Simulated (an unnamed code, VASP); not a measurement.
**GaSb: VASP beside the unnamed code**

```
Ga Sb
1.0
    -0.00434    3.06853    3.07255
     3.08144    0.01521    3.05300
     3.06876    3.03630    0.02789
Ga Sb
1 1
Direct
  0.99837 0.00195 0.99697
  0.23855 0.25932 0.25096
```

Alike in both runs: task single point; functional PBEsol; k mesh 3 × 3 × 3; occupations gaussian, width 0.02 eV; no spin polarisation.

|  | VASP | unnamed code |
| --- | --- | --- |
| version | VASP 6.6.1 | unnamed code |
| potentials or method | VASP PAW PBE potentials, release 64 (Ga_d, Sb), cutoff 520 eV | plane waves, PAW |
| valence electrons in the cell | 18 | 28 |

|  | VASP | unnamed code | unnamed code less VASP |
| --- | --- | --- | --- |
| pressure (GPa) | 2.4 | 2.3 | -0.12 |
| traceless stress, the component that is largest in VASP (GPa) | -1.58 | -1.57 | +0.010 |
| rms of the force components (eV/Å) | 0.131 | 0.129 | -0.0024 |

VASP's potentials were made for PBE, not for PBEsol. Atom by atom the forces differ by 0.003 eV/Å (rms over components). VASP's potentials hold 18 valence electrons a cell and the unnamed code's 28, so a difference there can come from the potentials and not from the codes. The unnamed code's warnings: stress scf threshold loose.

The k mesh is coarse, so the values compare programs but aren't converged. Neither program's run includes spin-orbit coupling.
